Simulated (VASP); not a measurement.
Wanted: the native input for a VASP 6.6.1 run.

```
Task                   : single point
Functional             : LAK
Potentials or basis    : VASP PAW PBE potentials, release 64 (Mg)
Cutoff                 : 620 eV
k mesh                 : 19 × 19 × 10
Occupations            : methfessel-paxton, width 0.05 eV
Spin                   : no spin polarisation
Tolerance level        : tight
Purpose                : stress
Further INCAR settings : ALGO = Normal; EDIFF = 1e-06; NBANDS = 22
```

The structure of Mg lies in POSCAR:

```
Mg
1.0
    3.2093000000      0.0000000000      0.0000000000
   -1.6046500000      2.7793353284      0.0000000000
    0.0000000000      0.0000000000      5.1581970000
Mg
2
Direct
    0.6666666700      0.3333333300      0.7500000000
    0.3333333300      0.6666666700      0.2653542000
```

This cell differs from its parent crystal: last atom moved by 0.08 Å along z, cell strained by -1.0% along z.

The input as run:

INCAR

```
  ALGO = Normal
  EDIFF = 1E-6
  ENCUT = 620
  GGA_COMPAT = F
  ISIF = 2
  ISMEAR = 1
  LASPH = T
  LCHARG = F
  LMIXTAU = T
  LREAL = F
  LWAVE = F
  METAGGA = LAK
  NBANDS = 22
  NELM = 120
  PREC = Accurate
  SIGMA = 0.05
```

KPOINTS

```
Automatic mesh
0
Gamma
  19 19 10
  0 0 0
```

Potentials or basis: VASP PAW PBE potentials, release 64 (Mg).

The run is started by

```console
$ cat potpaw_PBE.64/Mg/POTCAR > POTCAR
$ mpirun -np 1 vasp_std > vasp.out
```

Results of the run:

| Quantity | Value |
| --- | --- |
| Pressure | -1.1 GPa |
| Largest force | 0.231 eV/Å |
| Band gap on the k mesh | zero (bands 2 and 3 overlap by 2.05 eV) |

Caveat: the cell differs from its parent crystal (last atom moved by 0.08 Å along z, cell strained by -1.0% along z); the PAW data sets were made with another functional, which shifts forces and pressure a little.

Wall time 20 min on 1 thread of Intel(R) Xeon(R) Platinum 8488C (Sapphire Rapids), with other jobs on the host, peak memory 0.44 GiB.
